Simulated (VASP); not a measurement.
# BAs (zincblende type) (F-43m) in VASP: further runs, part 2 of 2

VASP 6.6.1.

### Step 3. Single point, r2SCAN+D3(BJ)

This run uses another cell than the first one, of 12.86 Å³/atom.

Input file POSCAR:

```
BAs
1.0
    0.0000000000      2.3430300498      2.3430300498
    2.3430300498      0.0000000000      2.3430300498
    2.3430300498      2.3430300498      0.0000000000
B As
1 1
Direct
    0.0000000000      0.0000000000      0.0000000000
    0.2500000000      0.2500000000      0.2500000000
```

Input file INCAR.step1:

```
SYSTEM = BAs
ALGO = Normal
EDIFF = 1E-5
ENCUT = 550
GGA = PE
GGA_COMPAT = .FALSE.
ISMEAR = -1
LASPH = .TRUE.
LCHARG = .FALSE.
LREAL = .FALSE.
LWAVE = .TRUE.
NBANDS = 11
NELM = 120
PREC = Accurate
SIGMA = 0.05
```

Input file INCAR.step2:

```
SYSTEM = BAs
ALGO = Normal
EDIFF = 1E-6
ENCUT = 550
GGA_COMPAT = .FALSE.
ISIF = 2
ISMEAR = -1
ISTART = 1
IVDW = 12
LASPH = .TRUE.
LCHARG = .FALSE.
LMIXTAU = .TRUE.
LREAL = .FALSE.
LWAVE = .FALSE.
METAGGA = R2SCAN
NBANDS = 11
NELM = 120
PREC = Accurate
SIGMA = 0.05
VDW_A1 = 0.49484001
VDW_A2 = 5.73083694
VDW_S6 = 1.0
VDW_S8 = 0.78981345
```

Input file KPOINTS:

```
k-points
0
G
  15 15 15
  0 0 0
```

Potentials or basis: VASP PAW PBE potentials, release 64 (B, As).

Run with:

```
$ cat potpaw_PBE.64/B/POTCAR potpaw_PBE.64/As/POTCAR > POTCAR
$ cp INCAR.step1 INCAR
$ mpirun -np 1 vasp_std > vasp.out
$ cp INCAR.step2 INCAR
$ mpirun -np 1 vasp_std > vasp.out
```

OUTCAR:

```text
SYSTEM = BAs
   EDIFF = 1E-6
   ENCUT = 550
   ISIF = 2
   ISMEAR = -1
   ISTART = 1
   IVDW = 12
   LASPH = .TRUE.
   LREAL = .FALSE.
   METAGGA = R2SCAN
   NELM = 120
   PREC = Accurate
 IVDW          = 12

 ion  position               nearest neighbor table
   1  0.000  0.000  0.000-   2 2.03   2 2.03   2 2.03   2 2.03
   2  0.250  0.250  0.250-   1 2.03   1 2.03   1 2.03   1 2.03

  LATTYP: Found a face centered cubic cell.
 ALAT       =     4.6860600996

  Lattice vectors:

 A1 = (   0.0000000000,   2.3430300498,   2.3430300498)
 A2 = (   2.3430300498,   0.0000000000,   2.3430300498)
 A3 = (   2.3430300498,   2.3430300498,   0.0000000000)

Analysis of symmetry for initial positions (statically):
=====================================================================
 Subroutine PRICEL returns:
 Original cell was already a primitive cell.

 Routine SETGRP: Setting up the symmetry group for a
 face centered cubic supercell.

 Subroutine GETGRP returns: Found 24 space group operations
 (whereof 24 operations were pure point group operations)
 out of a pool of 48 trial point group operations.

The static configuration has the point symmetry T_d .
[... 172 lines left out ...]
      3       6.6844      1.99999
      4       6.6844      1.99999
      5      10.1978      0.00000
      6      10.1978      0.00000
      7      10.1978      0.00000
      8      12.6203      0.00000
      9      17.3906      0.00000
     10      20.3555      0.00000
     11      20.3555      0.00000
[... 309 lines left out ...]
 k-point    24 :       0.2000    0.1333    0.0000
  band No.  band energies     occupation
      1      -9.3138      2.00000
      2       3.6488      2.00000
      3       4.7691      2.00000
      4       5.0650      2.00000
      5       9.4307      0.00000
      6      12.4464      0.00000
      7      12.8184      0.00000
      8      13.5746      0.00000
      9      17.3870      0.00000
     10      19.8766      0.00000
     11      20.6674      0.00000

 [... further k-points ...]

------------------------ aborting loop because EDIFF is reached ----------------------------------------

 Edisp (eV)   -0.32590

 E8    (eV) :    -0.0984

  FORCE on cell =-STRESS in cart. coord.  units (eV):
  Direction    XX          YY          ZZ          XY          YZ          ZX
  --------------------------------------------------------------------------------------
  -------------------------------------------------------------------------------------
  Total       1.32712     1.32712     1.32712     0.00000     0.00000    -0.00000
  in kB      82.65293    82.65293    82.65293     0.00000     0.00000    -0.00000
  external pressure =       82.65 kB  Pullay stress =        0.00 kB

 VOLUME and BASIS-vectors are now :
 -----------------------------------------------------------------------------
  energy-cutoff  :      550.00
  volume of cell :       25.73
      direct lattice vectors                 reciprocal lattice vectors
     0.000000000  2.343030050  2.343030050    -0.213398885  0.213398885  0.213398885
     2.343030050  0.000000000  2.343030050     0.213398885 -0.213398885  0.213398885
     2.343030050  2.343030050  0.000000000     0.213398885  0.213398885 -0.213398885

 POSITION                                       TOTAL-FORCE (eV/Angst)
 -----------------------------------------------------------------------------------
      0.00000      0.00000      0.00000        -0.000000     -0.000000     -0.000000
      1.17152      1.17152      1.17152         0.000000      0.000000      0.000000
 -----------------------------------------------------------------------------------
    total drift:                               -0.000000     -0.000000     -0.000000

  FREE ENERGIE OF THE ION-ELECTRON SYSTEM (eV)
  ---------------------------------------------------
  free  energy   TOTEN  =       -22.5309623969 eV

  energy  without entropy=      -22.5309623863  energy(sigma->0) =      -22.53096239
```

OUTCAR.step1:

```text
SYSTEM = BAs
   EDIFF = 1E-5
   ENCUT = 550
   GGA = PE
   ISMEAR = -1
   LASPH = .TRUE.
   LREAL = .FALSE.
[... 556 lines left out ...]
      0.00000      0.00000      0.00000        -0.000000     -0.000000     -0.000000
      1.17152      1.17152      1.17152         0.000000      0.000000      0.000000
 -----------------------------------------------------------------------------------
    total drift:                               -0.000000     -0.000000     -0.000000

  FREE ENERGIE OF THE ION-ELECTRON SYSTEM (eV)
  ---------------------------------------------------
  free  energy   TOTEN  =       -11.3312607054 eV

  energy  without entropy=      -11.3312606395  energy(sigma->0) =      -11.33126067
```

OSZICAR.step1:

```text
N       E                     dE             d eps       ncg     rms          rms(c)
DAV:   1     0.139101461678E+02    0.13910E+02   -0.39645E+03  2640   0.678E+02
DAV:   2    -0.113328479492E+02   -0.25243E+02   -0.24105E+02  3534   0.109E+02
DAV:   3    -0.120871777581E+02   -0.75433E+00   -0.75210E+00  3286   0.174E+01
DAV:   4    -0.120891717578E+02   -0.19940E-02   -0.19939E-02  2905   0.999E-01
DAV:   5    -0.120891745748E+02   -0.28170E-05   -0.28170E-05  3208   0.402E-02    0.536E+00
DAV:   6    -0.114132172448E+02    0.67596E+00   -0.17564E+00  2829   0.558E+00    0.260E+00
DAV:   7    -0.113383951505E+02    0.74822E-01   -0.24266E-01  3125   0.240E+00    0.103E+00
DAV:   8    -0.113308012073E+02    0.75939E-02   -0.21459E-02  2997   0.850E-01    0.104E-01
DAV:   9    -0.113311062774E+02   -0.30507E-03   -0.73197E-04  3080   0.163E-01    0.648E-02
DAV:  10    -0.113312553787E+02   -0.14910E-03   -0.18479E-04  2833   0.838E-02    0.128E-02
DAV:  11    -0.113312607054E+02   -0.53267E-05   -0.48453E-06  3016   0.151E-02
   1 F= -.11331261E+02 E0= -.11331261E+02  d E =-.659392E-07
```

Run time: 3.8 min. Hardware: 1 thread of Intel Xeon (Emerald Rapids), shared host; peak memory 0.2 GiB.

Results:

- Free energy: -22.5310 eV
- Pressure: 8.3 GPa
- Band gap on the k mesh: 1.31 eV (least direct gap 3.51 eV)
- Dispersion energy per atom: -0.163 eV

Caveat: three body term missing; the cell stands under pressure; the PAW data sets were made with another functional, which shifts forces and pressure a little; an odd mesh through Γ misses points on the zone boundary, where band edges can lie.

### Step 4. Single point, r2SCAN

This run uses another cell than the first one, of 13.68 Å³/atom.

Input file POSCAR:

```
BAs
1.0
    0.0000000000      2.3918571618      2.3918571618
    2.3918571618      0.0000000000      2.3918571618
    2.3918571618      2.3918571618      0.0000000000
B As
1 1
Direct
    0.0000000000      0.0000000000      0.0000000000
    0.2500000000      0.2500000000      0.2500000000
```

Input file INCAR.step1:

```
ALGO = Normal
EDIFF = 1E-5
ENCUT = 550
GGA = PE
GGA_COMPAT = F
ISMEAR = -1
LASPH = T
LCHARG = F
LREAL = F
LWAVE = T
NBANDS = 11
NELM = 120
PREC = Accurate
SIGMA = 0.05
```

Input file INCAR.step2:

```
ALGO = Normal
EDIFF = 1E-6
ENCUT = 550
GGA_COMPAT = F
ISIF = 2
ISMEAR = -1
ISTART = 1
LASPH = T
LCHARG = F
LMIXTAU = T
LREAL = F
LWAVE = F
METAGGA = R2SCAN
NBANDS = 11
NELM = 120
PREC = Accurate
SIGMA = 0.05
```

Input file KPOINTS:

```
k-points
0
Gamma
  15 15 15
```

Run with:

```
$ cat potpaw_PBE.64/B/POTCAR potpaw_PBE.64/As/POTCAR > POTCAR
$ cp INCAR.step1 INCAR
$ mpirun -np 1 vasp_std > vasp.out
$ cp INCAR.step2 INCAR
$ mpirun -np 1 vasp_std > vasp.out
```

Wall time 2.8 min (1 thread of Intel Xeon 8481C, shared host); peak memory 0.19 GiB.

Results (log left out):

```
Free energy            : -22.2571 eV
Pressure               : 0.3 GPa
Band gap on the k mesh : 1.37 eV (least direct gap 3.44 eV)
```

Levels at points of the mesh, in eV from the valence-band top:
| k point | band 2 | band 3 | band 4 | band 5 | band 6 | band 7 |
| --- | --- | --- | --- | --- | --- | --- |
| (0.00, 0.00, 0.00) | 0.00 | 0.00 | 0.00 | 3.44 | 3.44 | 3.44 |

Caveat: the PAW data sets were made with another functional, which shifts forces and pressure a little; an odd mesh through Γ misses points on the zone boundary, where band edges can lie.

### Step 5. Overview

```tsv
level	cell	gap on the mesh (eV)	pressure (GPa)
r2SCAN	a = 2.771 Å, angles 60.0°, 2 atoms	0.62	276.9
r2SCAN+D3(BJ)	a = 3.314 Å, angles 60.0°, 2 atoms	1.31	8.3
r2SCAN	a = 3.383 Å, angles 60.0°, 2 atoms	1.37	0.3
```

Alike in all rows: task single point; potentials or basis VASP PAW PBE potentials, release 64 (B, As); no spin polarisation; k mesh 15 × 15 × 15; cutoff (eV) 550; smearing fermi-dirac 0.05 eV.

Caveats: the PAW data sets were made with another functional, which shifts forces and pressure a little; an odd mesh through Γ misses points on the zone boundary, where band edges can lie; the cell stands under pressure (at least some runs); semilocal functionals underestimate gaps, and a narrow one can read as zero (at least some runs); three body term missing (at least some runs).

Absolute energies hang on the potentials; compare differences alone.
